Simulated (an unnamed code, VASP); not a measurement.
## Two plane-wave programs on GaAs

Contents of INCAR:

```
PREC = Accurate
ENCUT = 510
EDIFF = 1E-6
ISMEAR = -1
SIGMA = 0.02
LREAL = False
LASPH = True
NELM = 120
ALGO = Normal
ISIF = 2
LWAVE = False
LCHARG = False
GGA = PE
NBANDS = 21
GGA_COMPAT = False
```

Contents of KPOINTS:

```
regular mesh
0
Gamma
  8 8 8
```

File POSCAR:

```
GaAs
1.0
   -0.0270148127      2.8344011337      2.8344011337
    2.8344011337     -0.0270148127      2.8344011337
    2.8344011337      2.8344011337     -0.0270148127
Ga As
1 1
Direct
   -0.0006033459     -0.0006033459     -0.0006033459
    0.2506033459      0.2506033459      0.2506033459
```

Input for the unnamed code:

```yaml
crystal:
  lattice:
    - [-0.0270148127, 2.8344011337, 2.8344011337]
    - [2.8344011337, -0.0270148127, 2.8344011337]
    - [2.8344011337, 2.8344011337, -0.0270148127]
  atoms:
    - { symbol: Ga, position: [-0.0006033459, -0.0006033459, -0.0006033459] }
    - { symbol: As, position: [0.2506033459, 0.2506033459, 0.2506033459] }
kpoints:
  mp_grid: { grid: [8, 8, 8] }
  band_path:
    path:
      - [0.0, 0.0, 0.0]
      - [-0.5, -0.5, 0.0]
      - [-0.375, -0.375, 0.25]
      - [-0.375, 0.0, 0.375]
      - [0.0, 0.0, 0.5]
      - [-0.5, -0.25, 0.25]
    npoints: 1
hamiltonian:
  xc: pbe
scf:
  occupations: { method: fermi_dirac, width: 0.02 }
  n_extra_bands: 4
output:
  forces: true
  stress: true
  eigenvalues: true
```

Change from the starting cell: epitaxial_111 strain +1.0%.

Alike in both runs: task single point; functional PBE; k mesh 8 × 8 × 8; occupations fermi-dirac, width 0.02 eV; no spin polarisation.

|  | VASP | unnamed code |
| --- | --- | --- |
| version | VASP 6.6.1 | unnamed code |
| potentials or method | VASP PAW PBE potentials, release 64 (Ga_d, As_d) | plane waves, PAW |
| plane-wave cutoff (eV) | 510 | 420 |
| valence electrons in the cell | 28 | 28 |

|  | VASP | unnamed code | unnamed code less VASP |
| --- | --- | --- | --- |
| pressure (GPa) | 1.6 | 1.7 | +0.05 |
| traceless stress, the component that is largest in VASP (GPa) | 0.52 | 0.52 | +0.001 |
| rms of the force components (eV/Å) | 0.007 | 0.007 | 0.0000 |

Atom by atom the forces differ by 0.000 eV/Å (rms over components).

Run times:

|  | unnamed code | VASP |
| --- | --- | --- |
| wall time | 1.9 s | not given |
| run on | 2 threads | 1 core |
| processor | AMD EPYC 7R13 (Zen 3) | Intel Xeon 6975P-C (Granite Rapids) |
| launch command | `dft run input.yaml --threads 2 --pin off --max-ram 29491MiB --backend cpu --events-out ev --progress --plain --runs-dir out` | `mpirun -np 1 vasp_std > vasp.out` |

Each time is that of a single run on a shared host, so it is rough. A run may also have computed things that aren't shown. The unnamed code was a development build. These times show the scale of the cost.
